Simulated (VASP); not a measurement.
Crystal: CsTiSi2.

```
Cs Ti Si
1.0
     3.43722    0.00000    0.00000
     0.00000    3.43722    0.00000
     0.00000    0.00000    8.86076
Cs Ti Si
1 1 2
Cartesian
  0.0000 0.0000 8.4914
  1.7186 1.7186 3.3990
  1.7186 1.7186 5.7670
  0.0000 0.0000 4.4945
```

```yaml
Program: VASP 6.6.1
Task: relaxation of cell and atoms
Functional: PBE
Potentials_or_basis: VASP PAW PBE potentials, release 64 (Cs_sv, Ti_sv, Si)
Cutoff: 500 eV
k_mesh: 6 × 6 × 2
Occupations: gaussian, width 0.1 eV
Spin: no spin polarisation
```

At the start: pressure 0.0 GPa; volume 26.17 Å³/atom.

Q: Where does the relaxation end?

A: Over 11 steps the energy falls by 5.7 meV/atom and the volume is 25.79 Å³/atom (-1.5 %); space group P4mm (No. 99, to 0.1 Å) before and after.

The path:
```tsv
step	energy change (eV)	largest force (eV/Å)	pressure (GPa)	volume (Å³)
1	0.0000	0.2969	0.03	104.69
2	-0.0078	0.2017	-0.45	104.76
3	-0.0078	0.2291	-0.50	104.76
4	-0.0139	0.1957	-0.04	103.56
5	-0.0154	0.2047	0.33	102.61
6	-0.0199	0.1244	0.20	102.72
7	-0.0217	0.0748	0.06	102.84
8	-0.0217	0.0768	0.05	102.84
9	-0.0224	0.0593	0.02	103.00
10	-0.0226	0.0441	-0.01	103.13
11	-0.0229	0.0296	-0.04	103.15
```

Final structure:
```yaml
crystal:
  lattice:
    - [3.38474, 0.00000, 0.00000]
    - [0.00000, 3.38474, 0.00000]
    - [0.00000, 0.00000, 9.00352]
  atoms:
    - { symbol: Cs, position: [0.00000, 0.00000, 0.95683] }
    - { symbol: Ti, position: [0.50000, 0.50000, 0.37940] }
    - { symbol: Si, position: [0.50000, 0.50000, 0.64796] }
    - { symbol: Si, position: [0.00000, 0.00000, 0.51582] }
```

Caveat: an odd number of electrons without spin polarisation forces a metal; a magnetic or distorted state may lie lower.

Run time: the PBE cell relaxation behind this (4 atoms in its input) took 4.9 min on one MPI rank of Intel Xeon 8481C. Command: `mpirun -np 1 vasp_std > vasp.out`. The host was shared, so the time is rough.
